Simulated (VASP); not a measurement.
Write the native input for VASP 6.6.1 that does the following.

```
Task                   : single point
Functional             : PBEsol
Potentials or basis    : VASP PAW PBE potentials, release 64 (Ra_sv, Si)
Cutoff                 : 500 eV
k mesh                 : 4 × 4 × 4
Occupations            : gaussian, width 0.05 eV
Spin                   : no spin polarisation
Dipole correction      : no
Further INCAR settings : ALGO = Normal; EDIFF = 1e-06; NBANDS = 16
```

The structure of RaSi2 lies in POSCAR:

```
RaSi2
1.0
    4.8446651978      0.0000000000      0.0000000000
   -2.4223325989      4.1956031341      0.0000000000
    0.0000000000      0.0000000000      5.2456196852
Ra Si
1 2
Direct
    0.0000000000      0.0000000000      0.0000000000
    0.3333333333      0.6666666667      0.5000000000
    0.6666666667      0.3333333333      0.5000000000
```

One way to write it, as run:

INCAR

```
PREC = Accurate
ENCUT = 500
EDIFF = 1E-6
ISMEAR = 0
SIGMA = 0.05
LREAL = F
LASPH = T
NELM = 120
ALGO = Normal
ISIF = 2
LWAVE = F
LCHARG = F
GGA = PS
NBANDS = 16
GGA_COMPAT = F
```

KPOINTS

```
Automatic mesh
0
Gamma
  4 4 4
```

Potentials or basis: VASP PAW PBE potentials, release 64 (Ra_sv, Si).

Command:

```console
$ cat potpaw_PBE.64/Ra_sv/POTCAR potpaw_PBE.64/Si/POTCAR > POTCAR
$ mpirun -np 1 vasp_std > vasp.out
```

It gave:

* Pressure: -7.7 GPa
* Band gap on the k mesh: zero (bands 9 and 10 overlap by 0.68 eV)

Caveat: the k points lie up to 0.37 Å⁻¹ apart, too coarse for converged energies and pressures of a metal; the PAW data sets were made with another functional, which shifts forces and pressure a little; spin-orbit coupling is left out, which moves the levels of the heavy elements.

It took 13 s on 1 thread of Intel(R) Xeon(R) Platinum 8559C (Emerald Rapids) (shared host), peak memory 0.23 GiB.
